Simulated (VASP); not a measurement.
Here is a VASP 6.6.1 calculation.

INCAR

```
PREC = Accurate
ENCUT = 400
EDIFF = 1E-6
ISMEAR = -1
SIGMA = 0.01
LREAL = False
LASPH = True
NELM = 200
ALGO = Normal
ISIF = 2
LWAVE = False
LCHARG = False
ISPIN = 2
MAGMOM = 3
LORBIT = 11
LMAXMIX = 4
GGA = RE
ISYM = 0
NBANDS = 16
GGA_COMPAT = False
```

The input KPOINTS:

```
Automatic mesh
0
Gamma
  1 1 1
```

File POSCAR:

```
Ta
1.0
   14.0000000000      0.0000000000      0.0000000000
    0.0000000000     14.4000000000      0.0000000000
    0.0000000000      0.0000000000     14.8000000000
Ta
1
Direct
    0.5000000000      0.5000000000      0.5000000000
```

Potentials or basis: VASP PAW PBE potentials, release 64 (Ta_pv).

Command:

```sh
$ cat potpaw_PBE.64/Ta_pv/POTCAR > POTCAR
$ mpirun -np 1 vasp_gam > vasp.out
```

(1) Estimate the site moments.

(2) What does it give for the pressure?

Results:

(1) Ta +2.13 μB.

(2) 0.0 GPa.

Caveat: the PAW data sets were made with another functional, which shifts forces and pressure a little.

The revPBE single point behind this took 4.3 min of wall time on one MPI rank of Intel Xeon Platinum 8488C (Sapphire Rapids). The host was shared, so the time is rough.
